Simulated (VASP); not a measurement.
# BeHgF3 (Pm-3m) in VASP: a series of runs

BeHgF3 is run at these levels: PBE; tasks: single point, relaxation of cell and atoms.

Everything below comes from runs of VASP 6.6.1. Logs are shortened: lines on timing, memory, paths and dates and some standing lists are left out, and cuts for length are marked.

## Step 1: The cell of the first run

Symmetry: Pm-3m, No. 221, cubic system. Conventional cell: a = 4.191 Å, b = 4.191 Å, c = 4.191 Å, α = 90.00°, β = 90.00°, γ = 90.00°. Be (site symmetry m-3m) has 12 F at 2.96 Å and 8 Hg at 3.63 Å within 3.9 Å. Within 2.8 Å of Hg (site symmetry m-3m) lie 6 F at 2.10 Å. Within 2.8 Å of F (site symmetry 4/mmm) lie 2 Hg at 2.10 Å.

## Step 2: Single point, PBE

Contents of INCAR:

```
PREC     = Accurate       # precision mode
ENCUT    = 600            # plane-wave cutoff, eV
EDIFF    = 1E-6           # SCF threshold, eV
ISMEAR   = -1             # smearing method
SIGMA    = 0.1            # smearing width, eV
LREAL    = F              # projectors in reciprocal space
LASPH    = T              # aspherical terms in the spheres
NELM     = 120            # most SCF steps
ALGO     = Normal         # electronic algorithm
ISIF     = 2              # what is computed and relaxed
LWAVE    = F              # write WAVECAR
LCHARG   = F              # write CHGCAR
GGA      = PE             # functional
NBANDS   = 26             # bands
GGA_COMPAT= F
```

Contents of KPOINTS:

```
Automatic mesh
0
Gamma
  9 9 9
```

Contents of POSCAR:

```
BeHgF3
1.0
    4.1912559679      0.0000000000      0.0000000000
    0.0000000000      4.1912559679      0.0000000000
    0.0000000000      0.0000000000      4.1912559679
Be Hg F
1 1 3
Direct
    0.0000000000      0.0000000000      0.0000000000
    0.5000000000      0.5000000000      0.5000000000
    0.0000000000      0.5000000000      0.5000000000
    0.5000000000      0.0000000000      0.5000000000
    0.5000000000      0.5000000000      0.0000000000
```

Potentials or basis: VASP PAW PBE potentials, release 64 (Be, Hg, F).

Run with:

```console
cat potpaw_PBE.64/Be/POTCAR potpaw_PBE.64/Hg/POTCAR potpaw_PBE.64/F/POTCAR > POTCAR
mpirun -np 1 vasp_std > vasp.out
```

OUTCAR:

```text
PREC = Accurate
   ENCUT = 600
   EDIFF = 1E-6
   ISMEAR = -1
   LREAL = F
   LASPH = T
   NELM = 120
   ISIF = 2
   GGA = PE

 ion  position               nearest neighbor table
   1  0.000  0.000  0.000-
   2  0.500  0.500  0.500-   3 2.10   4 2.10   5 2.10   5 2.10   4 2.10   3 2.10
   3  0.000  0.500  0.500-   2 2.10   2 2.10
   4  0.500  0.000  0.500-   2 2.10   2 2.10
   5  0.500  0.500  0.000-   2 2.10   2 2.10

  LATTYP: Found a simple cubic cell.
 ALAT       =     4.1912559679

  Lattice vectors:

 A1 = (   4.1912559679,   0.0000000000,   0.0000000000)
 A2 = (   0.0000000000,   4.1912559679,   0.0000000000)
 A3 = (   0.0000000000,   0.0000000000,   4.1912559679)

Analysis of symmetry for initial positions (statically):
=====================================================================
 Subroutine PRICEL returns:
 Original cell was already a primitive cell.

 Routine SETGRP: Setting up the symmetry group for a
 simple cubic supercell.

 Subroutine GETGRP returns: Found 48 space group operations
 (whereof 48 operations were pure point group operations)
 out of a pool of 48 trial point group operations.

The static configuration has the point symmetry O_h .

Analysis of symmetry for dynamics (positions and initial velocities):
=====================================================================
 Subroutine PRICEL returns:
 Original cell was already a primitive cell.

 Routine SETGRP: Setting up the symmetry group for a
 simple cubic supercell.

 Subroutine GETGRP returns: Found 48 space group operations
 (whereof 48 operations were pure point group operations)
 out of a pool of 48 trial point group operations.

The dynamic configuration has the point symmetry O_h .

 Subroutine INISYM returns: Found 48 space group operations
 (whereof 48 operations are pure point group operations),
 and found     1 'primitive' translations

----------------------------------------------------------------------------------------

                                     Primitive cell

  volume of cell :      73.6262

  direct lattice vectors                    reciprocal lattice vectors
     4.191255968  0.000000000  0.000000000     0.238591966  0.000000000  0.000000000
     0.000000000  4.191255968  0.000000000     0.000000000  0.238591966  0.000000000
     0.000000000  0.000000000  4.191255968     0.000000000  0.000000000  0.238591966

  length of vectors
     4.191255968  4.191255968  4.191255968     0.238591966  0.238591966  0.238591966

  position of ions in fractional coordinates (direct lattice)
[... 88 lines left out ...]
   NSW    =      0    number of steps for IOM
   IBRION =     -1    ionic relax: 0-MD 1-quasi-New 2-CG
   NFREE  =      0    steps in history (QN), initial steepest desc. (CG)
   ISIF   =      2    stress and relaxation
   ISYM   =      2    0-nonsym 1-usesym 2-fastsym
   POTIM  = 0.5000    time-step for ionic-motion
   TEBEG  =    0.0;   TEEND  =   0.0 temperature during run
   PSTRESS=    0.0 pullay stress
   NELECT =      35.0000    total number of electrons
   NUPDOWN=      -1.0000    fix difference up-down
   EMIN   =  10.00;   EMAX   =-10.00  energy-range for DOS
   EFERMI =   0.00;   METHOD = LEGACY
   ISMEAR =    -1;   SIGMA  =   0.10  broadening in eV -4-tet -1-fermi 0-gaus
   EFERMI_NEDOS =   21; number of points for ismear=-14 and -15
   IALGO  =     38    algorithm
   IMIX   =      4    mixing-type and parameters
     AMIX     =   0.40;   BMIX     =  1.00
     AMIX_MAG =   1.60;   BMIX_MAG =  1.00
  volume/ion in A,a.u.               =      14.73        99.37
  Fermi-wavevector in a.u.,A,eV,Ry     =   1.277674  2.414453 22.210836  1.632450
  Thomas-Fermi vector in A             =   2.410260
   LORBIT       =      0    0 simple, 1 ext, 2 COOP (PROOUT), +10 PAW based schemes
   GGA     = PE    functional components
   LHFCALC =     F    Hartree Fock is set to
   AEXX    =    0.0000 exact exchange contribution
   IVDW    =     0    specifies the selected vdW correction
   LEPSILON=     F    determine dielectric tensor
   LRPA    =     F    only Hartree local field effects (RPA)
 non-spin polarized calculation
  energy-cutoff  :      600.00
  volume of cell :       73.63
 maximum number of plane-waves:      2517
 NGX is ok and might be reduce to    36

 number of electron      35.0000036 magnetization

 Free energy of the ion-electron system (eV)
  ---------------------------------------------------
  ext. energy  EPLUGINS =         0.00000000
  ---------------------------------------------------
  free energy    TOTEN  =       -11.02216185 eV

  energy without entropy =      -10.91625050  energy(sigma->0) =      -10.96920617

 E-fermi :   1.2355     XC(G=0):  -9.3482

 val. band max:        1.2299351705   @ k =   0.3333   0.3333   0.1111
 cond. band min:       1.2356169525   @ k =   0.3333   0.3333   0.2222
 fundamental gap:      0.0056817820
 Fermi energy:         1.2354799421

 k-point     1 :       0.0000    0.0000    0.0000
  band No.  band energies     occupation
      1     -22.4953      2.00000
      2     -22.0615      2.00000
      3     -22.0615      2.00000
      4      -4.9275      2.00000
      5      -4.9275      2.00000
      6      -4.9275      2.00000
[... 685 lines left out ...]
     25      12.5507      0.00000
     26      13.1061      0.00000

 [... further k-points ...]

------------------------ aborting loop because EDIFF is reached ----------------------------------------

  FORCE on cell =-STRESS in cart. coord.  units (eV):
  Direction    XX          YY          ZZ          XY          YZ          ZX
  --------------------------------------------------------------------------------------
  -------------------------------------------------------------------------------------
  Total        9.7916117      9.7916117      9.7916117      0.0000000      0.0000000      0.0000000
  in kB      213.0748583    213.0748583    213.0748583      0.0000000      0.0000000      0.0000000
  external PRESSURE =     213.0748583 kB  Pullay stress =       0.0000000 kB

 VOLUME and BASIS-vectors are now :
 -----------------------------------------------------------------------------
  energy-cutoff  :      600.00
  volume of cell :       73.63
      direct lattice vectors                 reciprocal lattice vectors
     4.191255968  0.000000000  0.000000000     0.238591966  0.000000000  0.000000000
     0.000000000  4.191255968  0.000000000     0.000000000  0.238591966  0.000000000
     0.000000000  0.000000000  4.191255968     0.000000000  0.000000000  0.238591966

 POSITION                                       TOTAL-FORCE (eV/Angst)
 -----------------------------------------------------------------------------------
      0.00000      0.00000      0.00000         0.000000      0.000000      0.000000
      2.09563      2.09563      2.09563         0.000000      0.000000      0.000000
      0.00000      2.09563      2.09563         0.000000      0.000000      0.000000
      2.09563      0.00000      2.09563         0.000000      0.000000      0.000000
      2.09563      2.09563      0.00000         0.000000      0.000000      0.000000
 -----------------------------------------------------------------------------------
    total drift:                                0.000000      0.000000      0.000000

  FREE ENERGIE OF THE ION-ELECTRON SYSTEM (eV)
  ---------------------------------------------------
  free  energy   TOTEN  =       -11.0221618459 eV

  energy  without entropy=      -10.9162505010  energy(sigma->0) =      -10.96920617
```

OSZICAR:

```text
N       E                     dE             d eps       ncg     rms          rms(c)
DAV:   1     0.286128343505E+03    0.28613E+03   -0.20045E+04  1820   0.141E+03
DAV:   2     0.361045563310E+01   -0.28252E+03   -0.26278E+03  1994   0.343E+02
DAV:   3    -0.139203442789E+02   -0.17531E+02   -0.17373E+02  2118   0.930E+01
DAV:   4    -0.140539560007E+02   -0.13361E+00   -0.13350E+00  2062   0.874E+00
DAV:   5    -0.140546025485E+02   -0.64655E-03   -0.64651E-03  2120   0.609E-01    0.252E+01
DAV:   6    -0.111679750501E+02    0.28866E+01   -0.97213E+00  1996   0.296E+01    0.144E+01
DAV:   7    -0.110942688974E+02    0.73706E-01   -0.10938E+00  1872   0.766E+00    0.128E+01
DAV:   8    -0.110678938549E+02    0.26375E-01   -0.62249E-01  2122   0.439E+00    0.297E+00
DAV:   9    -0.110226396133E+02    0.45254E-01   -0.13362E-01  2022   0.327E+00    0.400E-01
DAV:  10    -0.110219991878E+02    0.64043E-03   -0.46833E-03  2080   0.506E-01    0.196E-01
DAV:  11    -0.110222048349E+02   -0.20565E-03   -0.25876E-04  2090   0.245E-01    0.871E-02
DAV:  12    -0.110221552074E+02    0.49627E-04   -0.59076E-05  2040   0.589E-02    0.223E-02
DAV:  13    -0.110221619588E+02   -0.67514E-05   -0.11143E-05  1930   0.224E-02    0.680E-03
DAV:  14    -0.110221618459E+02    0.11287E-06   -0.17256E-06  1538   0.140E-02
   1 F= -.11022162E+02 E0= -.10969206E+02  d E =-.105911E+00
```

stdout:

```text
POSCAR found type information on POSCAR BeHgF
 POSCAR found :  3 types and       5 ions
 scaLAPACK will be used
 LDA part: xc-table for (Slater+PW92), standard interpolation
 POSCAR, INCAR and KPOINTS ok, starting setup
 FFT: planning ... GRIDC
 FFT: planning ... GRID_SOFT
 FFT: planning ... GRID
 WAVECAR not read
 entering main loop
```

It took 70 s on 1 thread of Intel Xeon (Emerald Rapids), shared host; peak memory 0.25 GiB.

Results:

```
Free energy            : -11.0222 eV
Pressure               : 21.3 GPa
Band gap on the k mesh : zero (an odd number of electrons rules out a gap without spin polarisation)
```

Levels at points of the mesh, in eV from the Fermi level:
```tsv
k point	band 16	band 17	band 18	band 19	band 20	band 21
(0.00, 0.00, 0.00)	-4.18	-4.18	-2.06	2.50	4.35	4.35
```

Caveat: the cell stands under pressure; spin-orbit coupling is left out, which moves the levels of the heavy elements; an odd number of electrons without spin polarisation forces a metal; a magnetic or distorted state may lie lower.

## Step 3: Relaxation of cell and atoms, PBE, target pressure 20 GPa, at which the enthalpy is minimised

This run uses another cell than the first one, of 11.86 Å³/atom.

Contents of INCAR:

```
SYSTEM = BeHgF3
ALGO     = Normal         ! electronic algorithm
EDIFF    = 1E-7           ! SCF threshold, eV
EDIFFG   = -0.01          ! ionic threshold
ENCUT    = 600            ! plane-wave cutoff, eV
GGA      = PE             ! functional
GGA_COMPAT= .False.      
IBRION   = 2              ! ionic algorithm
ISIF     = 3              ! what is computed and relaxed
ISMEAR   = -1             ! smearing method
LASPH    = .True.         ! aspherical terms in the spheres
LCHARG   = .False.        ! write CHGCAR
LREAL    = .False.        ! projectors in reciprocal space
LWAVE    = .False.        ! write WAVECAR
NELM     = 120            ! most SCF steps
NELMIN   = 4            
NSW      = 100            ! ionic steps
PREC     = Accurate       ! precision mode
PSTRESS  = 200.0        
SIGMA    = 0.1            ! smearing width, eV
```

Contents of KPOINTS:

```
k-points
0
Gamma
  9 9 9
  0 0 0
```

Changes to POSCAR since step 2:

```diff
@@ -2,5 +2,5 @@
 1.0
-    4.1912559679      0.0000000000      0.0000000000
-    0.0000000000      4.1912559679      0.0000000000
-    0.0000000000      0.0000000000      4.1912559679
+    3.8998310000      0.0000000000      0.0000000000
+    0.0000000000      3.8998310000      0.0000000000
+    0.0000000000      0.0000000000      3.8998310000
 Be Hg F
```

Potentials or basis: VASP PAW PBE potentials, release 64 (Be, Hg, F).

Run with:

```console
cat potpaw_PBE.64/Be/POTCAR potpaw_PBE.64/Hg/POTCAR potpaw_PBE.64/F/POTCAR > POTCAR
mpirun -np 1 vasp_std > vasp.out
```

Run time: 5.1 min. Hardware: 1 thread of Intel Xeon (Emerald Rapids), shared host; peak memory 0.23 GiB.

Results (log left out):

* Free energy: -11.0828 eV
* Relaxed volume: 14.86 Å³/atom
* Relaxed cell: a = 4.204 Å, b = 4.204 Å, c = 4.204 Å, α = 90.00°, β = 90.00°, γ = 90.00°
* Space group after relaxing (to 0.1 Å): Pm-3m (No. 221)
* Energy change on relaxing (the run minimises the enthalpy): -753.2 meV/atom
* Ionic steps: 19
* Pressure after relaxing: 20.0 GPa
* Band gap on the k mesh: zero (an odd number of electrons rules out a gap without spin polarisation)

The path:
```csv
step,energy change (eV),largest force (eV/Å),pressure (GPa),volume (Å³)
1,0.0000,0.0000,68.60,59.31
2,-4.5736,0.0000,-3.86,95.87
3,-3.8633,0.0000,18.54,75.13
4,-3.7887,0.0000,19.68,74.51
5,-3.7479,0.0000,20.28,74.18
6,-3.7482,0.0000,20.28,74.18
7,-3.7489,0.0000,20.27,74.19
8,-3.7489,0.0000,20.27,74.19
9,-3.7489,0.0000,20.27,74.19
10,-3.7489,0.0000,20.27,74.19
11,-3.7489,0.0000,20.27,74.19
12,-3.7490,0.0000,20.27,74.19
13,-3.7491,0.0000,20.27,74.19
14,-3.7494,0.0000,20.27,74.19
15,-3.7499,0.0000,20.26,74.20
16,-3.7510,0.0000,20.24,74.20
17,-3.7531,0.0000,20.21,74.22
18,-3.7574,0.0000,20.15,74.25
19,-3.7659,0.0000,20.02,74.32
```

Final structure:
```xyz
5
Lattice="4.2044 0.0000 0.0000 0.0000 4.2044 0.0000 0.0000 0.0000 4.2044" Properties=species:S:1:pos:R:3 pbc="T T T"
Be    0.0000    0.0000    0.0000
Hg    2.1022    2.1022    2.1022
F     0.0000    2.1022    2.1022
F     2.1022    0.0000    2.1022
F     2.1022    2.1022    0.0000
```

Levels at points of the mesh, in eV from the Fermi level:
| k point | band 14 | band 15 | band 16 | band 17 | band 18 | band 19 | band 20 | band 21 |
| --- | --- | --- | --- | --- | --- | --- | --- | --- |
| (0.00, 0.00, 0.00) | -4.19 | -4.11 | -4.11 | -4.11 | -2.04 | 2.47 | 4.35 | 4.35 |

Caveat: the cell is relaxed towards a set pressure, so the run minimises the enthalpy, not the energy; the volume moved by over 15 % at a fixed basis, so the end points are rough; spin-orbit coupling is left out, which moves the levels of the heavy elements; an odd number of electrons without spin polarisation forces a metal; a magnetic or distorted state may lie lower.
